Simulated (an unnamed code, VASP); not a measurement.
HfC: VASP beside the unnamed code

```
Hf C
1.0
     0.00000    2.32500    2.39475
     2.32500    0.00000    2.39475
     2.32500    2.32500    0.00000
Hf C
1 1
Direct
  0.50000 0.50000 0.50000
  0.00000 0.00000 0.00000
```

Change from the starting cell: zz strain of +3 %, crystal datasets.

Alike in both runs: task electric field gradients; functional PBEsol; k mesh 15 × 15 × 15; occupations fermi-dirac, width 0.05 eV; no spin polarisation.

|  | VASP | unnamed code |
| --- | --- | --- |
| version | VASP 6.6.1 | unnamed code |
| potentials or method | VASP PAW PBE potentials, release 64 (Hf_pv, C), cutoff 520 eV | all-electron PAW with datasets made for the crystal, scalar-relativistic |

```tsv
	VASP	unnamed code	unnamed code less VASP
pressure (GPa)	-12.9	-12.3	+0.57
traceless stress, the component that is largest in VASP (GPa)	-6.30	-6.20	+0.104
size of Vzz on the site where it differs most (V/Å²)	91.1	108.8	+17.70
```

VASP's potentials were made for PBE, not for PBEsol. The unnamed code ran all-electron here, and VASP with PAW potentials.

Neither program's run includes spin-orbit coupling.

Run times:

|  | VASP | unnamed code |
| --- | --- | --- |
| wall time | not given | 32 s |
| run on | 1 core | 1 thread |
| processor | Intel Xeon Platinum 8259CL (Skylake/Cascade Lake) | Arm Neoverse V2 |
| launch command | `mpirun -np 1 vasp_std > vasp.out` | `dft run input.yaml --threads 1 --pin off --max-ram 3072MiB --backend cpu --events-out ev --progress --plain --runs-dir out` |

Each time is that of a single run on a host shared with other jobs, which can slow it. A run may also have computed things that aren't shown. The unnamed code was a development build. These times show the scale of the cost.
